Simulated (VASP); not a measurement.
# NiO2 (P-3m1) in VASP: single point with LDA

Aim: the single point of NiO2 with LDA.

Program: VASP 6.6.1. These are calculated values, not measurements. Logs are shortened: lines on timing, memory, paths and dates and some standing lists are left out, and cuts for length are marked.

## Step 1: The cell of the first run

Symmetry: P-3m1, No. 164, trigonal system. The conventional cell has a = 2.804 Å, b = 2.804 Å, c = 4.084 Å, α = 90.00°, β = 90.00°, γ = 120.00°. Ni (site symmetry -3m) has 6 O at 1.80 Å within 2.4 Å. O (site symmetry 3m) has 3 Ni at 1.80 Å and 3 O at 2.27 Å within 2.4 Å.

## Step 2: Single point, LDA

INCAR

```
  PREC = Accurate
  ENCUT = 700
  EDIFF = 1E-6
  ISMEAR = 0
  SIGMA = 0.05
  LREAL = False
  LASPH = True
  NELM = 120
  ALGO = Normal
  ISIF = 2
  LWAVE = False
  LCHARG = False
  NBANDS = 22
  GGA_COMPAT = False
```

KPOINTS

```
Automatic mesh
0
Gamma
  12 12 6
```

POSCAR

```
NiO2
1.0
    2.8038519370      0.0000000000      0.0000000000
   -1.4019259685      2.4282070059      0.0000000000
    0.0000000000      0.0000000000      4.0838103463
Ni O
1 2
Direct
    0.0000000000      0.0000000000      0.5000000000
    0.6666666667      0.3333333333      0.6948483030
    0.3333333333      0.6666666667      0.3051516970
```

Potentials or basis: VASP PAW LDA potentials, release 64 (Ni_sv_GW, O).

Command:

```bash
cat potpaw_LDA.64/Ni_sv_GW/POTCAR potpaw_LDA.64/O/POTCAR > POTCAR
mpirun -np 1 vasp_std > vasp.out
```

OUTCAR:

```text
PREC = Accurate
   ENCUT = 700
   EDIFF = 1E-6
   ISMEAR = 0
   LREAL = False
   LASPH = True
   NELM = 120
   ISIF = 2

 ion  position               nearest neighbor table
   1  0.000  0.000  0.500-   2 1.80   3 1.80   2 1.80   3 1.80   2 1.80   3 1.80
   2  0.667  0.333  0.695-   1 1.80   1 1.80   1 1.80
   3  0.333  0.667  0.305-   1 1.80   1 1.80   1 1.80

  LATTYP: Found a hexagonal cell.
 ALAT       =     2.8038519370
 C/A-ratio  =     1.4565000000

  Lattice vectors:

 A1 = (   2.8038519370,   0.0000000000,   0.0000000000)
 A2 = (  -1.4019259685,   2.4282070059,   0.0000000000)
 A3 = (   0.0000000000,   0.0000000000,   4.0838103463)

Analysis of symmetry for initial positions (statically):
=====================================================================
 Subroutine PRICEL returns:
 Original cell was already a primitive cell.

 Routine SETGRP: Setting up the symmetry group for a
 hexagonal supercell.

 Subroutine GETGRP returns: Found 12 space group operations
 (whereof 12 operations were pure point group operations)
 out of a pool of 24 trial point group operations.

The static configuration has the point symmetry D_3d.

Analysis of symmetry for dynamics (positions and initial velocities):
=====================================================================
 Subroutine PRICEL returns:
 Original cell was already a primitive cell.

 Routine SETGRP: Setting up the symmetry group for a
 hexagonal supercell.

 Subroutine GETGRP returns: Found 12 space group operations
 (whereof 12 operations were pure point group operations)
 out of a pool of 24 trial point group operations.

The dynamic configuration has the point symmetry D_3d.

 Subroutine INISYM returns: Found 12 space group operations
 (whereof 12 operations are pure point group operations),
 and found     1 'primitive' translations

----------------------------------------------------------------------------------------

                                     Primitive cell

  volume of cell :      27.8039

  direct lattice vectors                    reciprocal lattice vectors
     2.803851937  0.000000000  0.000000000     0.356652214  0.205913252  0.000000000
    -1.401925969  2.428207006  0.000000000     0.000000000  0.411826503  0.000000000
     0.000000000  0.000000000  4.083810346     0.000000000  0.000000000  0.244869354

  length of vectors
     2.803851937  2.803851937  4.083810346     0.411826503  0.411826503  0.244869354
[... 81 lines left out ...]
   ENCUT  =  700.0 eV  51.45 Ry    7.17 a.u.   6.05  6.05  8.81*2*pi/ulx,y,z
   NELM   =    120;   NELMIN=  2; NELMDL= -5     # of ELM steps
   EDIFF  = 0.1E-05   stopping-criterion for ELM
   LREAL  =      F    real-space projection
   EDIFFG = 0.1E-04   stopping-criterion for IOM
   NSW    =      0    number of steps for IOM
   IBRION =     -1    ionic relax: 0-MD 1-quasi-New 2-CG
   NFREE  =      0    steps in history (QN), initial steepest desc. (CG)
   ISIF   =      2    stress and relaxation
   ISYM   =      2    0-nonsym 1-usesym 2-fastsym
   POTIM  = 0.5000    time-step for ionic-motion
   TEBEG  =    0.0;   TEEND  =   0.0 temperature during run
   PSTRESS=    0.0 pullay stress
   NELECT =      30.0000    total number of electrons
   NUPDOWN=      -1.0000    fix difference up-down
   EMIN   =  10.00;   EMAX   =-10.00  energy-range for DOS
   EFERMI =   0.00;   METHOD = LEGACY
   ISMEAR =     0;   SIGMA  =   0.05  broadening in eV -4-tet -1-fermi 0-gaus
   EFERMI_NEDOS =   21; number of points for ismear=-14 and -15
   IALGO  =     38    algorithm
   IMIX   =      4    mixing-type and parameters
     AMIX     =   0.40;   BMIX     =  1.00
     AMIX_MAG =   1.60;   BMIX_MAG =  1.00
  volume/ion in A,a.u.               =       9.27        62.54
  Fermi-wavevector in a.u.,A,eV,Ry     =   1.679113  3.173063 38.360522  2.819419
  Thomas-Fermi vector in A             =   2.763082
   LORBIT       =      0    0 simple, 1 ext, 2 COOP (PROOUT), +10 PAW based schemes
   GGA     = CA    functional components
   LHFCALC =     F    Hartree Fock is set to
   AEXX    =    0.0000 exact exchange contribution
   IVDW    =     0    specifies the selected vdW correction
   LEPSILON=     F    determine dielectric tensor
   LRPA    =     F    only Hartree local field effects (RPA)
 non-spin polarized calculation
 Gauss-broadening in eV      SIGMA  =   0.05
  energy-cutoff  :      700.00
  volume of cell :       27.80
 maximum number of plane-waves:      1191
   NGX = 13   NGY = 13   NGZ = 17

 number of electron      30.0000011 magnetization

 Free energy of the ion-electron system (eV)
  ---------------------------------------------------
  ext. energy  EPLUGINS =         0.00000000
  ---------------------------------------------------
  free energy    TOTEN  =       -20.84331044 eV

  energy without entropy =      -20.84331044  energy(sigma->0) =      -20.84331044

 E-fermi :   3.9163     XC(G=0): -12.3687

 val. band max:        3.6545710927   @ k =   0.0833   0.0000   0.5000
 cond. band min:       4.2768761805   @ k =   0.3333   0.0000   0.3333
 fundamental gap:      0.6223050878
 Fermi energy:         3.9163383940

 k-point     1 :       0.0000    0.0000    0.0000
  band No.  band energies     occupation
      1    -100.0236      2.00000
      2     -61.1764      2.00000
      3     -61.1764      2.00000
      4     -60.6049      2.00000
      5     -17.2576      2.00000
      6     -13.3296      2.00000
[... 589 lines left out ...]
     21      20.9386      0.00000
     22      23.6269      0.00000

 [... further k-points ...]

------------------------ aborting loop because EDIFF is reached ----------------------------------------

  FORCE on cell =-STRESS in cart. coord.  units (eV):
  Direction    XX          YY          ZZ          XY          YZ          ZX
  --------------------------------------------------------------------------------------
  -------------------------------------------------------------------------------------
  Total        2.3540916      2.3540916      3.3551553      0.0000000      0.0000000     -0.0000000
  in kB      135.6524334    135.6524334    193.3378414      0.0000000      0.0000000     -0.0000000
  external PRESSURE =     154.8809027 kB  Pullay stress =       0.0000000 kB

 VOLUME and BASIS-vectors are now :
 -----------------------------------------------------------------------------
  energy-cutoff  :      700.00
  volume of cell :       27.80
      direct lattice vectors                 reciprocal lattice vectors
     2.803851937  0.000000000  0.000000000     0.356652214  0.205913252  0.000000000
    -1.401925969  2.428207006  0.000000000     0.000000000  0.411826503  0.000000000
     0.000000000  0.000000000  4.083810346     0.000000000  0.000000000  0.244869354

 POSITION                                       TOTAL-FORCE (eV/Angst)
 -----------------------------------------------------------------------------------
      0.00000      0.00000      2.04191        -0.000000      0.000000      0.000000
      1.40193      0.80940      2.83763         0.000000      0.000000      2.298480
     -0.00000      1.61880      1.24618        -0.000000     -0.000000     -2.298480
 -----------------------------------------------------------------------------------
    total drift:                                0.000000      0.000000      0.000000

  FREE ENERGIE OF THE ION-ELECTRON SYSTEM (eV)
  ---------------------------------------------------
  free  energy   TOTEN  =       -20.8433104372 eV

  energy  without entropy=      -20.8433104372  energy(sigma->0) =      -20.84331044
```

OSZICAR:

```text
N       E                     dE             d eps       ncg     rms          rms(c)
DAV:   1     0.337961855911E+03    0.33796E+03   -0.22139E+04  7158   0.531E+03
DAV:   2    -0.139558812309E+02   -0.35192E+03   -0.33258E+03  7074   0.109E+03
DAV:   3    -0.344504075260E+02   -0.20495E+02   -0.20303E+02  7126   0.293E+02
DAV:   4    -0.349137549463E+02   -0.46335E+00   -0.46306E+00  6218   0.269E+01
DAV:   5    -0.349284016417E+02   -0.14647E-01   -0.14642E-01  5800   0.420E+00    0.295E+01
DAV:   6    -0.405846474337E+02   -0.56562E+01   -0.25217E+02  6492   0.778E+02    0.365E+01
DAV:   7    -0.209791919521E+02    0.19605E+02   -0.72168E+01  6710   0.684E+02    0.621E+00
DAV:   8    -0.208855606441E+02    0.93631E-01   -0.33344E+00  7258   0.449E+01    0.286E+00
DAV:   9    -0.208456986940E+02    0.39862E-01   -0.78934E-02  7262   0.113E+01    0.975E-01
DAV:  10    -0.208435942978E+02    0.21044E-02   -0.13364E-02  6976   0.471E+00    0.171E-01
DAV:  11    -0.208433411343E+02    0.25316E-03   -0.24582E-03  7356   0.278E+00    0.700E-02
DAV:  12    -0.208433255771E+02    0.15557E-04   -0.42473E-04  6980   0.144E+00    0.408E-02
DAV:  13    -0.208433198860E+02    0.56911E-05   -0.21390E-04  6754   0.106E+00    0.293E-02
DAV:  14    -0.208433104995E+02    0.93865E-05   -0.44463E-05  6432   0.462E-01    0.143E-03
DAV:  15    -0.208433104372E+02    0.62260E-07   -0.78445E-07  2992   0.370E-02
   1 F= -.20843310E+02 E0= -.20843310E+02  d E =-.250271E-15
```

It took 32 s on 1 thread of Intel Xeon 6975P-C (Granite Rapids), shared host; peak memory 0.22 GiB.

What came out:

- Free energy: -20.8433 eV
- Pressure: 15.5 GPa
- Largest force: 2.298 eV/Å
- Band gap on the k mesh: 0.62 eV (least direct gap 1.16 eV)

Forces in eV/Å, atoms in the order of the input:
```
Ni   0.000  0.000  0.000
O    0.000  0.000  2.298
O    0.000  0.000 -2.298
```

Stress tensor (GPa, compression positive):
```
13.57  0.00  0.00
 0.00 13.57  0.00
 0.00  0.00 19.33
```

Caveat: the stress differs along the axes, from 14 to 19 GPa; the run has no spin polarisation; forces of over 1 eV/Å act on the atoms, so gaps and moduli don't describe the material at rest.
